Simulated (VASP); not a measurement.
## BaLiF3: single point with r2SCAN

BaLiF3:

```
Ba Li F
1.0
     4.01539    0.00000    0.00000
     0.00000    4.01539    0.00000
     0.00000    0.00000    3.86244
Ba Li F
1 1 3
Direct
  0.00000 0.00000 0.00000
  0.50000 0.50000 0.50000
  0.00000 0.50000 0.50000
  0.50000 0.50000 0.00000
  0.50000 0.00000 0.50000
```

- Program: VASP 6.6.1
- Task: single point
- Functional: r2SCAN
- Potentials or basis: VASP PAW PBE potentials, release 64 (Ba_sv, Li_sv, F)
- Cutoff: 1100 eV
- k mesh: 6 × 6 × 6
- Occupations: gaussian, width 0.1 eV
- Spin: no spin polarisation
- Dipole correction: no
- Further INCAR settings: ALGO = Normal; EDIFF = 1e-06; NBANDS = 25

```
Pressure               : 2.1 GPa
Band gap on the k mesh : 7.13 eV
```

Stress tensor (GPa, compression positive):
```
0.87 0.00 0.00
0.00 0.87 0.00
0.00 0.00 4.71
```

Levels at points of the mesh, in eV from the valence-band top:
```csv
k point,band 14,band 15,band 16,band 17,band 18,band 19,band 20,band 21
"(0.00, 0.00, 0.00)",-0.85,-0.03,0.00,0.00,7.13,7.55,9.40,10.59
"(0.50, 0.00, 0.00)",-0.83,-0.82,-0.53,-0.37,8.59,9.49,11.24,11.53
"(0.50, 0.50, 0.00)",-0.59,-0.59,-0.39,-0.35,9.61,9.76,11.93,11.93
"(0.00, 0.00, 0.50)",-0.72,-0.72,-0.62,-0.62,9.14,9.69,11.10,11.68
"(0.50, 0.00, 0.50)",-0.66,-0.63,-0.22,-0.13,9.74,10.15,11.58,11.64
"(0.50, 0.50, 0.50)",-0.32,-0.17,-0.09,-0.09,8.92,8.92,8.95,12.63
```

Wall time 13 min on 1 thread of Intel(R) Xeon(R) Platinum 8259CL CPU @ 2.50GHz (Skylake/Cascade Lake) (shared host), peak memory 0.46 GiB.

Caveat: the PAW data sets were made with another functional, which shifts forces and pressure a little; spin-orbit coupling is left out, which moves the levels of the heavy elements. A k mesh can miss the band edges.
